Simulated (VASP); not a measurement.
# SiC (P1) in VASP: single point with PBE

Aim: the single point of SiC with PBE.

Everything below comes from runs of VASP 6.6.1. Logs are shortened: lines on timing, memory, paths and dates and some standing lists are left out, and cuts for length are marked.

### 1 The cell of the first run

The typed cell holds 8 atoms: a = 4.371 Å, b = 4.275 Å, c = 4.364 Å, α = 90.00°, β = 91.45°, γ = 89.49°.

### 2 Single point, PBE (atoms moved at random and the cell strained at random)

INCAR

```
SYSTEM = SiC
PREC = Accurate ; ENCUT = 520
EDIFF = 1E-7 ; ISMEAR = 0
SIGMA = 0.05 ; LREAL = .FALSE.
LASPH = .TRUE. ; NELM = 100
ALGO = Normal ; ISIF = 2
LWAVE = .FALSE. ; LCHARG = .FALSE.
GGA = PE ; NBANDS = 26
```

KPOINTS

```
Automatic mesh
0
G
  6 6 6
  0 0 0
```

POSCAR

```
SiC
1.0
    4.3708489814     -0.0190958782      0.0553702386
    0.0190958782     -4.2749792681     -0.0001788364
   -0.0553702386     -0.0001788364     -4.3639887299
Si C
4 4
Direct
   -0.0086587360      0.4973938222      0.5023847005
    0.5019668198      0.0028149880      0.4975271928
    0.5061441793      0.4989361863     -0.0098749333
    0.0041210674      0.0038689317      0.0029486814
    0.7465833442      0.7546931470      0.7473216451
    0.2550926729      0.2448051180      0.7599716563
    0.2583587779      0.7481457713      0.2564947004
    0.7363918744      0.2493420355      0.2432263568
```

Potentials or basis: VASP PAW PBE potentials, release 64 (Si, C).

Run with:

```bash
$ cat potpaw_PBE.64/Si/POTCAR potpaw_PBE.64/C/POTCAR > POTCAR
$ mpirun -np 1 vasp_std > vasp.out
```

OUTCAR:

```text
SYSTEM = SiC
   PREC = Accurate
   ENCUT = 520
   EDIFF = 1E-7
   ISMEAR = 0
   LREAL = .FALSE.
   LASPH = .TRUE.
   NELM = 100
   ISIF = 2
   GGA = PE

 ion  position               nearest neighbor table
   1  0.991  0.497  0.502-   5 1.88   8 1.90   6 1.92   7 1.94   2 3.02   2 3.03   4 3.03   4 3.04
                             3 3.04   3 3.04   3 3.06   2 3.06   4 3.07   4 3.08   2 3.12
   2  0.502  0.003  0.498-   5 1.84   7 1.84   8 1.86   6 1.89   3 3.02   1 3.02   4 3.03   1 3.03
                             3 3.04   1 3.06   3 3.07   4 3.07   3 3.09   4 3.12   1 3.12   4 3.14
   3  0.506  0.499  0.990-   8 1.82   6 1.83   5 1.87   7 1.92   2 3.02   4 3.02   1 3.04   1 3.04
                             2 3.04   1 3.06   4 3.06   4 3.07   2 3.07   4 3.08   2 3.09
   4  0.004  0.004  0.003-   6 1.86   7 1.89   5 1.90   8 1.90   3 3.02   2 3.03   1 3.03   1 3.04
                             3 3.06   3 3.07   2 3.07   1 3.07   1 3.08   3 3.08   2 3.12   2 3.14
   5  0.747  0.755  0.747-   2 1.84   3 1.87   1 1.88   4 1.90
   6  0.255  0.245  0.760-   3 1.83   4 1.86   2 1.89   1 1.92
   7  0.258  0.748  0.256-   2 1.84   4 1.89   3 1.92   1 1.94
   8  0.736  0.249  0.243-   3 1.82   2 1.86   1 1.90   4 1.90

  LATTYP: Found a triclinic cell.
 ALAT       =     6.0871491028
 B/A-ratio  =     0.7023028102
 C/A-ratio  =     0.7169760284
 COS(alpha) =     0.0000261351
 COS(beta)  =     0.0182235631
 COS(gamma) =     0.6959587411

  Lattice vectors:

 A1 = (   4.3517531032,   4.2558833899,   0.0555490750)
 A2 = (  -0.0190958782,   4.2749792681,   0.0001788364)
 A3 = (   0.0553702386,   0.0001788364,   4.3639887299)

Analysis of symmetry for initial positions (statically):
=====================================================================
 Subroutine PRICEL returns:
 Original cell was already a primitive cell.

 Routine SETGRP: Setting up the symmetry group for a
 triclinic supercell.

 Subroutine GETGRP returns: Found  1 space group operations
 (whereof  1 operations were pure point group operations)
 out of a pool of  2 trial point group operations.

The static configuration has the point symmetry C_1 .

Analysis of symmetry for dynamics (positions and initial velocities):
=====================================================================
 Subroutine PRICEL returns:
 Original cell was already a primitive cell.

 Routine SETGRP: Setting up the symmetry group for a
 triclinic supercell.

 Subroutine GETGRP returns: Found  1 space group operations
 (whereof  1 operations were pure point group operations)
 out of a pool of  2 trial point group operations.

The dynamic configuration has the point symmetry C_1 .

 Subroutine INISYM returns: Found  1 space group operations
 (whereof  1 operations are pure point group operations),
 and found     1 'primitive' translations

----------------------------------------------------------------------------------------

                                     Primitive cell

  volume of cell :      81.5277

  direct lattice vectors                    reciprocal lattice vectors
     4.370848981 -0.019095878  0.055370239     0.228829751  0.001022280 -0.002903431
     0.019095878 -4.274979268 -0.000178836    -0.001022280 -0.233923830  0.000022557
    -0.055370239 -0.000178836 -4.363988730     0.002903431  0.000022557 -0.229185002

  length of vectors
     4.371241395  4.275021921  4.364339988     0.228850453  0.233926065  0.229203394

  position of ions in fractional coordinates (direct lattice)
     0.991341264  0.497393822  0.502384701
     0.501966820  0.002814988  0.497527193
     0.506144179  0.498936186  0.990125067
     0.004121067  0.003868932  0.002948681
     0.746583344  0.754693147  0.747321645
     0.255092673  0.244805118  0.759971656
     0.258358778  0.748145771  0.256494700
     0.736391874  0.249342035  0.243226357

  ion indices of the primitive-cell ions
   primitive index   ion index
                 1           1
                 2           2
                 3           3
                 4           4
                 5           5
                 6           6
                 7           7
                 8           8

----------------------------------------------------------------------------------------

 KPOINTS: Automatic mesh

Automatic generation of k-mesh.
 Grid dimensions read from file:
 generate k-points for:    6    6    6

 Generating k-lattice:

  Cartesian coordinates                     Fractional coordinates (reciprocal lattice)
     0.038138292  0.000170380 -0.000483905     0.166666667 -0.000000000  0.000000000
    -0.000170380 -0.038987305  0.000003759     0.000000000  0.166666667  0.000000000
     0.000483905  0.000003759 -0.038197500     0.000000000  0.000000000  0.166666667

  Length of vectors
     0.038141742  0.038987678  0.038200566

  Shift w.r.t. Gamma in fractional coordinates (k-lattice)
     0.000000000  0.000000000  0.000000000

 Subroutine IBZKPT returns following result:
 ===========================================

 Found    112 irreducible k-points:

 Following reciprocal coordinates:
            Coordinates               Weight
  0.000000  0.000000  0.000000      1.000000
  0.166667 -0.000000  0.000000      2.000000
  0.333333 -0.000000  0.000000      2.000000
  0.500000 -0.000000  0.000000      1.000000
 -0.000000  0.166667 -0.000000      2.000000
  0.166667  0.166667  0.000000      2.000000
[... 16 lines left out ...]
  0.333333  0.000000  0.166667      2.000000
  0.500000 -0.000000  0.166667      2.000000
 [... further k-points ...]
   k-points           NKPTS =    112   k-points in BZ     NKDIM =    112   number of bands    NBANDS=     26
   number of dos      NEDOS =    301   number of ions     NIONS =      8
   total plane-waves  NPLWV =  36864
   dimension x,y,z NGX =    36 NGY =   32 NGZ =   32
   dimension x,y,z NGXF=    72 NGYF=   64 NGZF=   64
   ions per type =               4   4
   NGX,Y,Z   is equivalent  to a cutoff of  13.69, 12.44, 12.19 a.u.
   NGXF,Y,Z  is equivalent  to a cutoff of  27.38, 24.89, 24.38 a.u.
 SYSTEM =  SiC
   PREC   = accura    normal or accurate (medium, high low for compatibility)
   ISTART =      0    job   : 0-new  1-cont  2-samecut
   ICHARG =      2    charge: 1-file 2-atom 10-const
   ISPIN  =      1    spin polarized calculation?
   LNONCOLLINEAR =      F non collinear calculations
   LSORBIT =      F    spin-orbit coupling
   LASPH  =      T    aspherical Exc in radial PAW
   ENCUT  =  520.0 eV  38.22 Ry    6.18 a.u.   8.13  7.95  8.11*2*pi/ulx,y,z
   NELM   =    100;   NELMIN=  2; NELMDL= -5     # of ELM steps
   EDIFF  = 0.1E-06   stopping-criterion for ELM
   LREAL  =      F    real-space projection
   EDIFFG = 0.1E-05   stopping-criterion for IOM
   NSW    =      0    number of steps for IOM
   IBRION =     -1    ionic relax: 0-MD 1-quasi-New 2-CG
   NFREE  =      0    steps in history (QN), initial steepest desc. (CG)
   ISIF   =      2    stress and relaxation
   ISYM   =      2    0-nonsym 1-usesym 2-fastsym
   POTIM  = 0.5000    time-step for ionic-motion
   TEBEG  =    0.0;   TEEND  =   0.0 temperature during run
   PSTRESS=    0.0 pullay stress
   NELECT =      32.0000    total number of electrons
   NUPDOWN=      -1.0000    fix difference up-down
   EMIN   =  10.00;   EMAX   =-10.00  energy-range for DOS
   EFERMI =   0.00;   METHOD = LEGACY
   ISMEAR =     0;   SIGMA  =   0.05  broadening in eV -4-tet -1-fermi 0-gaus
   EFERMI_NEDOS =   21; number of points for ismear=-14 and -15
   IALGO  =     38    algorithm
   IMIX   =      4    mixing-type and parameters
     AMIX     =   0.40;   BMIX     =  1.00
     AMIX_MAG =   1.60;   BMIX_MAG =  1.00
  volume/ion in A,a.u.               =      10.19        68.77
  Fermi-wavevector in a.u.,A,eV,Ry     =   1.198643  2.265106 19.548096  1.436745
  Thomas-Fermi vector in A             =   2.334526
   LORBIT       =      0    0 simple, 1 ext, 2 COOP (PROOUT), +10 PAW based schemes
   GGA     = PE    functional components
   LHFCALC =     F    Hartree Fock is set to
   AEXX    =    0.0000 exact exchange contribution
   IVDW    =     0    specifies the selected vdW correction
   LEPSILON=     F    determine dielectric tensor
   LRPA    =     F    only Hartree local field effects (RPA)
 non-spin polarized calculation
 Gauss-broadening in eV      SIGMA  =   0.05
  energy-cutoff  :      520.00
  volume of cell :       81.53
 maximum number of plane-waves:      2230
 NGX is ok and might be reduce to    36

 number of electron      32.0000000 magnetization

 Free energy of the ion-electron system (eV)
  ---------------------------------------------------
  ext. energy  EPLUGINS =         0.00000000
  ---------------------------------------------------
  free energy    TOTEN  =       -59.93672283 eV

  energy without entropy =      -59.93672283  energy(sigma->0) =      -59.93672283

 E-fermi :   8.6765     XC(G=0): -11.4240

 val. band max:        8.4258391482   @ k =   0.0000   0.0000   0.0000
 cond. band min:       9.3475742616   @ k =   0.0000   0.0000   0.0000
 fundamental gap:      0.9217351134
 Fermi energy:         8.6765088770

 k-point     1 :       0.0000    0.0000    0.0000
  band No.  band energies     occupation
      1      -7.2557      2.00000
      2      -2.2845      2.00000
      3      -2.2150      2.00000
      4      -1.9782      2.00000
      5       0.3226      2.00000
      6       0.3554      2.00000
[... 18 lines left out ...]
     25      15.7494      0.00000
     26      16.0126      0.00000

 k-point     2 :       0.1667   -0.0000    0.0000
  band No.  band energies     occupation
      1      -7.0760      2.00000
      2      -3.1170      2.00000
      3      -2.2010      2.00000
      4      -1.9523      2.00000
      5       0.4872      2.00000
      6       0.7649      2.00000
[... 18 lines left out ...]
     25      16.1728      0.00000
[... 608 lines left out ...]
     25      16.8908      0.00000
     26      17.1818      0.00000

 k-point    24 :       0.5000   -0.0000    0.1667
  band No.  band energies     occupation
      1      -5.6394      2.00000
      2      -5.3392      2.00000
      3      -2.4681      2.00000
      4      -2.1665      2.00000
      5       1.2570      2.00000
      6       1.3971      2.00000
[... 18 lines left out ...]
     25      17.2646      0.00000
     26      17.7222      0.00000

 [... further k-points ...]

------------------------ aborting loop because EDIFF is reached ----------------------------------------

  FORCE on cell =-STRESS in cart. coord.  units (eV):
  Direction    XX          YY          ZZ          XY          YZ          ZX
  --------------------------------------------------------------------------------------
  -------------------------------------------------------------------------------------
  Total        2.5793307      5.5092188      2.9376107      0.7802996     -0.3623238     -3.5054008
  in kB       50.6888522    108.2668386     57.7297500     15.3344005     -7.1203651    -68.8879273
  external PRESSURE =      72.2284803 kB  Pullay stress =       0.0000000 kB

 VOLUME and BASIS-vectors are now :
 -----------------------------------------------------------------------------
  energy-cutoff  :      520.00
  volume of cell :       81.53
      direct lattice vectors                 reciprocal lattice vectors
     4.370848981 -0.019095878  0.055370239     0.228829751  0.001022280 -0.002903431
     0.019095878 -4.274979268 -0.000178836    -0.001022280 -0.233923830  0.000022557
    -0.055370239 -0.000178836 -4.363988730     0.002903431  0.000022557 -0.229185002

 POSITION                                       TOTAL-FORCE (eV/Angst)
 -----------------------------------------------------------------------------------
      4.31468     -2.14537     -2.13760         0.927395     -0.193723      0.312824
      2.16653     -0.02171     -2.14341        -0.579913     -0.011278     -0.158660
      2.16698     -2.14278     -4.29296        -0.900551     -1.003088     -0.718078
      0.01792     -0.01662     -0.01264        -0.145105      0.629207     -0.261428
      3.23624     -3.24069     -3.22010         0.829660      0.308084     -0.309768
      1.07757     -1.05154     -3.30243        -0.771875     -0.312927      1.225276
      1.12933     -3.20329     -1.10517        -0.976169      0.438722      0.565424
      3.20995     -1.08004     -1.02071         1.616557      0.145005     -0.655590
 -----------------------------------------------------------------------------------
    total drift:                               -0.000042     -0.000444      0.000032

  FREE ENERGIE OF THE ION-ELECTRON SYSTEM (eV)
  ---------------------------------------------------
  free  energy   TOTEN  =       -59.9367228342 eV

  energy  without entropy=      -59.9367228342  energy(sigma->0) =      -59.93672283
```

Run time: 1.9 min. Hardware: 1 thread of Intel Xeon 6975P-C (Granite Rapids), shared host; peak memory 0.3 GiB.

Results:

```
Free energy            : -59.9367 eV
Pressure               : 7.2 GPa
Largest force          : 1.750 eV/Å
Band gap on the k mesh : 0.92 eV
```

Forces on the atoms (eV/Å):
```
Si   0.927 -0.194  0.313
Si  -0.580 -0.011 -0.159
Si  -0.901 -1.003 -0.718
Si  -0.145  0.629 -0.261
C    0.830  0.308 -0.310
C   -0.772 -0.313  1.225
C   -0.976  0.439  0.565
C    1.617  0.145 -0.656
```

Stress tensor (GPa, compression positive):
```
 5.07  1.53 -6.89
 1.53 10.83 -0.71
-6.89 -0.71  5.77
```

Caveat: the cell differs from its parent crystal (atoms moved at random and the cell strained at random); the stress differs along the axes, from 5 to 11 GPa; forces of over 1 eV/Å act on the atoms, so gaps and moduli don't describe the material at rest.
